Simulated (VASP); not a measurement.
Input of a VASP 6.6.1 run:

Contents of INCAR:

```
SYSTEM = C
ALGO = Normal ; EDIFF = 1E-6
EDIFFG = -0.001 ; ENCUT = 600
GGA = PE ; IBRION = 2
ISIF = 3 ; ISMEAR = -1
IVDW = 12 ; LASPH = .TRUE.
LCHARG = .FALSE. ; LREAL = .FALSE.
LWAVE = .FALSE. ; NELM = 100
NSW = 80 ; PREC = Accurate
SIGMA = 0.15
```

File KPOINTS:

```
k-points
0
G
  24 24 6
  0 0 0
```

The input POSCAR:

```
C
1.0
    2.4649434841      0.0000000000      0.0000000000
   -1.2324717420      2.1347036761      0.0000000000
    0.0000000000      0.0000000000      6.7343658224
C
4
Direct
    0.0000000000      0.0000000000      0.7500000000
    0.0000000000      0.0000000000      0.2500000000
    0.3333333333      0.6666666667      0.7500000000
    0.6666666667      0.3333333333      0.2500000000
```

Potentials or basis: VASP PAW PBE potentials, release 64 (C).

The run is started by

```sh
$ cat potpaw_PBE.64/C/POTCAR > POTCAR
$ mpirun -np 1 vasp_std > vasp.out
```

Q: Estimate the dispersion energy per atom.

A: -0.157 eV.

Q: What does it give for the relaxed volume?

A: 8.78 Å³/atom.

Q: Estimate the band gap on the k mesh.

A: Zero (bands 8 and 9 overlap by 0.03 eV).

Final structure:
```
C
1.0
     2.46526    0.00000    0.00000
    -1.23263    2.13498    0.00000
     0.00000    0.00000    6.67429
C
4
Cartesian
  0.0000 0.0000 5.0057
  0.0000 0.0000 1.6686
  0.0000 1.4233 5.0057
  1.2326 0.7117 1.6686
```

The PBE+D3(BJ) cell relaxation behind this (4 atoms in its input) took 5.2 min on one MPI rank of Intel Xeon Platinum 8488C (Sapphire Rapids). The host was shared with other jobs, which can slow a run.
